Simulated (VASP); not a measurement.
# SiO2 (P4_32_12) in VASP: a series of runs

SiO2 is run at these levels: LDA, PBEsol, PBE; tasks: single point.

Program: VASP 6.6.1. These are calculated values, not measurements. Logs are shortened: lines on timing, memory, paths and dates and some standing lists are left out, and cuts for length are marked.

**1. The cell of the first run**

The structure is tetragonal, space group P4_32_12 (No. 96). Conventional cell: a = 4.948 Å, b = 4.948 Å, c = 6.878 Å, α = 90.00°, β = 90.00°, γ = 90.00°. Si (site symmetry 2) has 4 O at 1.61 Å within 2.1 Å. Within 2.1 Å of O (site symmetry 1) lie 2 Si at 1.61 Å.

**2. Single point, LDA**

INCAR

```
SYSTEM = SiO2
  PREC = Accurate
  ENCUT = 520
  EDIFF = 1E-7
  ISMEAR = -1
  SIGMA = 0.05
  LREAL = .FALSE.
  LASPH = .TRUE.
  NELM = 100
  ALGO = Normal
  ISIF = 2
  LWAVE = .FALSE.
  LCHARG = .FALSE.
  GGA = CA
  NBANDS = 44
```

KPOINTS

```
regular mesh
0
G
  6 6 4
  0 0 0
```

POSCAR

```
SiO2
1.0
    4.9482028725      0.0000000000      0.0000000000
    0.0000000000      4.9482028725      0.0000000000
    0.0000000000      0.0000000000      6.8779792390
Si O
4 8
Direct
    0.8038722559      0.8038722559      0.5000000000
    0.6961277441      0.3038722559      0.2500000000
    0.3038722559      0.6961277441      0.7500000000
    0.1961277441      0.1961277441      0.0000000000
    0.7624864471      0.1123318111      0.4328524517
    0.8876681889      0.2375135529      0.0671475483
    0.1123318111      0.7624864471      0.5671475483
    0.2624864471      0.3876681889      0.8171475483
    0.2375135529      0.8876681889      0.9328524517
    0.7375135529      0.6123318111      0.3171475483
    0.3876681889      0.2624864471      0.1828524517
    0.6123318111      0.7375135529      0.6828524517
```

Potentials or basis: VASP PAW LDA potentials, release 64 (Si, O).

Started as:

```sh
$ cat potpaw_LDA.64/Si/POTCAR potpaw_LDA.64/O/POTCAR > POTCAR
$ mpirun -np 1 vasp_std > vasp.out
```

OUTCAR:

```text
SYSTEM = SiO2
   PREC = Accurate
   ENCUT = 520
   EDIFF = 1E-7
   ISMEAR = -1
   LREAL = .FALSE.
   LASPH = .TRUE.
   NELM = 100
   ISIF = 2
   GGA = CA

 ion  position               nearest neighbor table
   1  0.804  0.804  0.500-   5 1.61   7 1.61  10 1.61  12 1.61   2 3.06   3 3.06   2 3.06   3 3.06

   2  0.696  0.304  0.250-  10 1.61  11 1.61   5 1.61   6 1.61   1 3.06   4 3.06   1 3.06   4 3.06

   3  0.304  0.696  0.750-   8 1.61  12 1.61   9 1.61   7 1.61   1 3.06   4 3.06   4 3.06   1 3.06

   4  0.196  0.196  0.000-   6 1.61   9 1.61   8 1.61  11 1.61   2 3.06   3 3.06   3 3.06   2 3.06

   5  0.762  0.112  0.433-   1 1.61   2 1.61
   6  0.888  0.238  0.067-   4 1.61   2 1.61
   7  0.112  0.762  0.567-   1 1.61   3 1.61
   8  0.262  0.388  0.817-   3 1.61   4 1.61
   9  0.238  0.888  0.933-   4 1.61   3 1.61
  10  0.738  0.612  0.317-   2 1.61   1 1.61
  11  0.388  0.262  0.183-   2 1.61   4 1.61
  12  0.612  0.738  0.683-   3 1.61   1 1.61

  LATTYP: Found a simple tetragonal cell.
 ALAT       =     4.9482028725
 C/A-ratio  =     1.3899954016

  Lattice vectors:

 A1 = (   4.9482028725,   0.0000000000,   0.0000000000)
 A2 = (   0.0000000000,   4.9482028725,   0.0000000000)
 A3 = (   0.0000000000,   0.0000000000,   6.8779792390)

Analysis of symmetry for initial positions (statically):
=====================================================================
 Subroutine PRICEL returns:
 Original cell was already a primitive cell.

 Routine SETGRP: Setting up the symmetry group for a
 simple tetragonal supercell.

 Subroutine GETGRP returns: Found  8 space group operations
 (whereof  2 operations were pure point group operations)
 out of a pool of 16 trial point group operations.

The static configuration has the point symmetry C_2 .
 The point group associated with its full space group is D_4 .

Analysis of symmetry for dynamics (positions and initial velocities):
=====================================================================
 Subroutine PRICEL returns:
 Original cell was already a primitive cell.

 Routine SETGRP: Setting up the symmetry group for a
 simple tetragonal supercell.

 Subroutine GETGRP returns: Found  8 space group operations
 (whereof  2 operations were pure point group operations)
 out of a pool of 16 trial point group operations.

The dynamic configuration has the point symmetry C_2 .
 The point group associated with its full space group is D_4 .

 Subroutine INISYM returns: Found  8 space group operations
 (whereof  2 operations are pure point group operations),
 and found     1 'primitive' translations

----------------------------------------------------------------------------------------

                                     Primitive cell

  volume of cell :     168.4053

  direct lattice vectors                    reciprocal lattice vectors
     4.948202872  0.000000000  0.000000000     0.202093573  0.000000000  0.000000000
     0.000000000  4.948202872  0.000000000     0.000000000  0.202093573  0.000000000
     0.000000000  0.000000000  6.877979239     0.000000000  0.000000000  0.145391541

  length of vectors
     4.948202872  4.948202872  6.877979239     0.202093573  0.202093573  0.145391541

  position of ions in fractional coordinates (direct lattice)
     0.803872256  0.803872256  0.500000000
     0.696127744  0.303872256  0.250000000
     0.303872256  0.696127744  0.750000000
     0.196127744  0.196127744  0.000000000
     0.762486447  0.112331811  0.432852452
     0.887668189  0.237513553  0.067147548
     0.112331811  0.762486447  0.567147548
     0.262486447  0.387668189  0.817147548
     0.237513553  0.887668189  0.932852452
     0.737513553  0.612331811  0.317147548
     0.387668189  0.262486447  0.182852452
     0.612331811  0.737513553  0.682852452

  ion indices of the primitive-cell ions
   primitive index   ion index
                 1           1
                 2           2
                 3           3
                 4           4
                 5           5
                 6           6
                 7           7
                 8           8
                 9           9
                10          10
                11          11
                12          12

----------------------------------------------------------------------------------------

 KPOINTS: regular mesh

Automatic generation of k-mesh.
 Grid dimensions read from file:
 generate k-points for:    6    6    4

 Generating k-lattice:

  Cartesian coordinates                     Fractional coordinates (reciprocal lattice)
     0.033682262  0.000000000  0.000000000     0.166666667  0.000000000  0.000000000
     0.000000000  0.033682262  0.000000000     0.000000000  0.166666667  0.000000000
     0.000000000  0.000000000  0.036347885     0.000000000  0.000000000  0.250000000

  Length of vectors
     0.033682262  0.033682262  0.036347885

  Shift w.r.t. Gamma in fractional coordinates (k-lattice)
     0.000000000  0.000000000  0.000000000

 Subroutine IBZKPT returns following result:
 ===========================================

 Found     30 irreducible k-points:

 Following reciprocal coordinates:
            Coordinates               Weight
  0.000000  0.000000  0.000000      1.000000
  0.166667  0.000000  0.000000      4.000000
  0.333333  0.000000  0.000000      4.000000
  0.500000  0.000000  0.000000      2.000000
  0.166667  0.166667  0.000000      4.000000
  0.333333  0.166667  0.000000      8.000000
[... 16 lines left out ...]
  0.333333  0.000000  0.500000      4.000000
  0.500000  0.000000  0.500000      2.000000
 [... further k-points ...]
   k-points           NKPTS =     30   k-points in BZ     NKDIM =     30   number of bands    NBANDS=     44
   number of dos      NEDOS =    301   number of ions     NIONS =     12
   total plane-waves  NPLWV =  86400
   dimension x,y,z NGX =    40 NGY =   40 NGZ =   54
   dimension x,y,z NGXF=    80 NGYF=   80 NGZF=  108
   ions per type =               4   8
   NGX,Y,Z   is equivalent  to a cutoff of  13.44, 13.44, 13.05 a.u.
   NGXF,Y,Z  is equivalent  to a cutoff of  26.88, 26.88, 26.10 a.u.
 SYSTEM =  SiO2
   PREC   = accura    normal or accurate (medium, high low for compatibility)
   ISTART =      0    job   : 0-new  1-cont  2-samecut
   ICHARG =      2    charge: 1-file 2-atom 10-const
   ISPIN  =      1    spin polarized calculation?
   LNONCOLLINEAR =      F non collinear calculations
   LSORBIT =      F    spin-orbit coupling
   LASPH  =      T    aspherical Exc in radial PAW
   ENCUT  =  520.0 eV  38.22 Ry    6.18 a.u.   9.20  9.20 12.79*2*pi/ulx,y,z
   NELM   =    100;   NELMIN=  2; NELMDL= -5     # of ELM steps
   EDIFF  = 0.1E-06   stopping-criterion for ELM
   LREAL  =      F    real-space projection
   EDIFFG = 0.1E-05   stopping-criterion for IOM
   NSW    =      0    number of steps for IOM
   IBRION =     -1    ionic relax: 0-MD 1-quasi-New 2-CG
   NFREE  =      0    steps in history (QN), initial steepest desc. (CG)
   ISIF   =      2    stress and relaxation
   ISYM   =      2    0-nonsym 1-usesym 2-fastsym
   POTIM  = 0.5000    time-step for ionic-motion
   TEBEG  =    0.0;   TEEND  =   0.0 temperature during run
   PSTRESS=    0.0 pullay stress
   NELECT =      64.0000    total number of electrons
   NUPDOWN=      -1.0000    fix difference up-down
   EMIN   =  10.00;   EMAX   =-10.00  energy-range for DOS
   EFERMI =   0.00;   METHOD = LEGACY
   ISMEAR =    -1;   SIGMA  =   0.05  broadening in eV -4-tet -1-fermi 0-gaus
   EFERMI_NEDOS =   21; number of points for ismear=-14 and -15
   IALGO  =     38    algorithm
   IMIX   =      4    mixing-type and parameters
     AMIX     =   0.40;   BMIX     =  1.00
     AMIX_MAG =   1.60;   BMIX_MAG =  1.00
  volume/ion in A,a.u.               =      14.03        94.70
  Fermi-wavevector in a.u.,A,eV,Ry     =   1.185813  2.240862 19.131866  1.406152
  Thomas-Fermi vector in A             =   2.321999
   LORBIT       =      0    0 simple, 1 ext, 2 COOP (PROOUT), +10 PAW based schemes
   GGA     = CA    functional components
   LHFCALC =     F    Hartree Fock is set to
   AEXX    =    0.0000 exact exchange contribution
   IVDW    =     0    specifies the selected vdW correction
   LEPSILON=     F    determine dielectric tensor
   LRPA    =     F    only Hartree local field effects (RPA)
 non-spin polarized calculation
  energy-cutoff  :      520.00
  volume of cell :      168.41
 maximum number of plane-waves:      4560
 NGX is ok and might be reduce to    40

 number of electron      63.9999967 magnetization

 Free energy of the ion-electron system (eV)
  ---------------------------------------------------
  ext. energy  EPLUGINS =         0.00000000
  ---------------------------------------------------
  free energy    TOTEN  =      -103.74604102 eV

  energy without entropy =     -103.74604102  energy(sigma->0) =     -103.74604102

 E-fermi :   1.1110     XC(G=0):  -9.1105

 val. band max:        0.0175419554   @ k =   0.0000   0.0000   0.0000
 cond. band min:       5.5673016399   @ k =   0.0000   0.0000   0.0000
 fundamental gap:      5.5497596845
 Fermi energy:         1.1110197004

 k-point     1 :       0.0000    0.0000    0.0000
  band No.  band energies     occupation
      1     -19.2559      2.00000
      2     -18.3099      2.00000
      3     -18.3099      2.00000
      4     -17.0835      2.00000
      5     -17.0311      2.00000
      6     -17.0238      2.00000
[... 36 lines left out ...]
     43      11.2934      0.00000
     44      11.4701      0.00000

 k-point     2 :       0.1667    0.0000    0.0000
  band No.  band energies     occupation
      1     -19.1950      2.00000
      2     -18.3709      2.00000
      3     -18.2380      2.00000
      4     -17.1240      2.00000
      5     -17.0883      2.00000
      6     -17.0466      2.00000
[... 36 lines left out ...]
     43      11.2701      0.00000
     44      11.4343      0.00000

 k-point     3 :       0.3333    0.0000    0.0000
  band No.  band energies     occupation
      1     -19.0252      2.00000
      2     -18.5442      2.00000
      3     -18.0331      2.00000
      4     -17.3956      2.00000
      5     -17.0980      2.00000
      6     -17.0831      2.00000
[... 36 lines left out ...]
     43      10.9181      0.00000
     44      11.5399      0.00000

 k-point     4 :       0.5000    0.0000    0.0000
  band No.  band energies     occupation
      1     -18.7865      2.00000
      2     -18.7865      2.00000
      3     -17.7306      2.00000
      4     -17.7306      2.00000
      5     -17.1010      2.00000
      6     -17.1010      2.00000
[... 882 lines left out ...]
     43      11.1482      0.00000
     44      11.1483      0.00000

 k-point    23 :       0.3333    0.0000    0.5000
  band No.  band energies     occupation
      1     -18.8436      2.00000
      2     -18.8436      2.00000
      3     -17.6755      2.00000
      4     -17.6755      2.00000
      5     -17.0717      2.00000
      6     -17.0717      2.00000
[... 36 lines left out ...]
     43      11.2535      0.00000
     44      11.2536      0.00000

 k-point    24 :       0.5000    0.0000    0.5000
  band No.  band energies     occupation
      1     -18.7792      2.00000
      2     -18.7792      2.00000
      3     -17.7558      2.00000
      4     -17.7558      2.00000
      5     -17.0820      2.00000
      6     -17.0820      2.00000
[... 36 lines left out ...]
     43      11.2568      0.00000
     44      11.2571      0.00000

 [... further k-points ...]

------------------------ aborting loop because EDIFF is reached ----------------------------------------

  FORCE on cell =-STRESS in cart. coord.  units (eV):
  Direction    XX          YY          ZZ          XY          YZ          ZX
  --------------------------------------------------------------------------------------
  -------------------------------------------------------------------------------------
  Total        0.6153614      0.6153614      0.5603840     -0.0000000      0.0000000      0.0000000
  in kB        5.8544348      5.8544348      5.3313904     -0.0000000      0.0000000      0.0000000
  external PRESSURE =       5.6800866 kB  Pullay stress =       0.0000000 kB

 VOLUME and BASIS-vectors are now :
 -----------------------------------------------------------------------------
  energy-cutoff  :      520.00
  volume of cell :      168.41
      direct lattice vectors                 reciprocal lattice vectors
     4.948202872  0.000000000  0.000000000     0.202093573  0.000000000  0.000000000
     0.000000000  4.948202872  0.000000000     0.000000000  0.202093573  0.000000000
     0.000000000  0.000000000  6.877979239     0.000000000  0.000000000  0.145391541

 POSITION                                       TOTAL-FORCE (eV/Angst)
 -----------------------------------------------------------------------------------
      3.97772      3.97772      3.43899         0.019560      0.019560      0.000000
      3.44458      1.50362      1.71949        -0.019560      0.019560     -0.000000
      1.50362      3.44458      5.15848         0.019560     -0.019560      0.000000
      0.97048      0.97048      0.00000        -0.019560     -0.019560      0.000000
      3.77294      0.55584      2.97715         0.002762      0.019124      0.019709
      4.39236      1.17527      0.46184        -0.019124     -0.002762     -0.019709
      0.55584      3.77294      3.90083         0.019124      0.002762     -0.019709
      1.29884      1.91826      5.62032         0.002762     -0.019124     -0.019709
      1.17527      4.39236      6.41614        -0.002762     -0.019124      0.019709
      3.64937      3.02994      2.18133        -0.002762      0.019124     -0.019709
      1.91826      1.29884      1.25766        -0.019124      0.002762      0.019709
      3.02994      3.64937      4.69664         0.019124     -0.002762      0.019709
 -----------------------------------------------------------------------------------
    total drift:                               -0.000000      0.000000      0.000000

  FREE ENERGIE OF THE ION-ELECTRON SYSTEM (eV)
  ---------------------------------------------------
  free  energy   TOTEN  =      -103.7460410221 eV

  energy  without entropy=     -103.7460410220  energy(sigma->0) =     -103.74604102
```

Wall time 5.4 min (1 thread of Intel Xeon Platinum 8488C (Sapphire Rapids), shared host); peak memory 0.3 GiB.

What came out:

* Free energy: -103.7460 eV
* Pressure: 0.6 GPa
* Largest force: 0.028 eV/Å
* Band gap on the k mesh: 5.55 eV

Forces in eV/Å, atoms in the order of the input:
```
Si   0.020  0.020  0.000
Si  -0.020  0.020  0.000
Si   0.020 -0.020  0.000
Si  -0.020 -0.020  0.000
O    0.003  0.019  0.020
O   -0.019 -0.003 -0.020
O    0.019  0.003 -0.020
O    0.003 -0.019 -0.020
O   -0.003 -0.019  0.020
O   -0.003  0.019 -0.020
O   -0.019  0.003  0.020
O    0.019 -0.003  0.020
```

A k mesh can miss the band edges.

(Part 1 of 2 ends here.)
